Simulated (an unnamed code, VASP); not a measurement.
## Two plane-wave programs on CdH2O2

```xyz
5
Lattice="-1.4062 1.4062 4.6741 1.4062 -1.4062 4.6741 1.4062 1.4062 -4.6741" Properties=species:S:1:pos:R:3 pbc="T T T"
Cd    0.0000    0.0000    0.0000
H     1.4062    0.0000    2.3370
H     0.0000    1.4062    2.3370
O     0.0000    0.0000    6.1459
O     0.0000    0.0000    3.2023
```

Alike in both runs: functional PBE; k mesh 8 × 8 × 8; occupations gaussian, width 0.1 eV; no spin polarisation.

The unnamed code relaxed the structure, and its values are those at the end. VASP's run is a single point on that final structure, the one shown.

|  | VASP | unnamed code |
| --- | --- | --- |
| version | VASP 6.6.1 | unnamed code |
| potentials or method | VASP PAW PBE potentials, release 64 (Cd, H, O), cutoff 520 eV | scalar-relativistic, plane waves, PAW |
| valence electrons in the cell | 26 | 34 |

The unnamed code gave:

```
gap on the k mesh at the Fermi level (eV) : none
pressure (GPa)                            : 0.2
rms of the force components (eV/Å)        : 0.011
```

**Question.** Estimate VASP's values.

**Answer.** gap on the k mesh at the Fermi level (eV): none; pressure (GPa): 1.1; rms of the force components (eV/Å): 0.034.

A gap of «none» marks a metal or a gap that the smearing closes. VASP's potentials hold 26 valence electrons a cell and the unnamed code's 34, so a difference there can come from the potentials and not from the codes.

The k mesh is coarse, so the values compare programs but aren't converged.

Run times:

|  | unnamed code | VASP |
| --- | --- | --- |
| wall time | 32 s | not given |
| run on | 1 thread | 1 core |
| processor | Arm Neoverse V1 | AMD EPYC 7R13 (Zen 3) |
| launch command | `dft run input.yaml --threads 1 --pin off --max-ram 2560MiB --backend cpu --events-out ev --progress --plain --runs-dir out` | `mpirun -np 1 vasp_std > vasp.out` |

Each run was timed once on a shared host, so it is rough. The unnamed code's time covers its whole relaxation, of 9 steps. The unnamed code was a development build. These times show the scale of the cost.
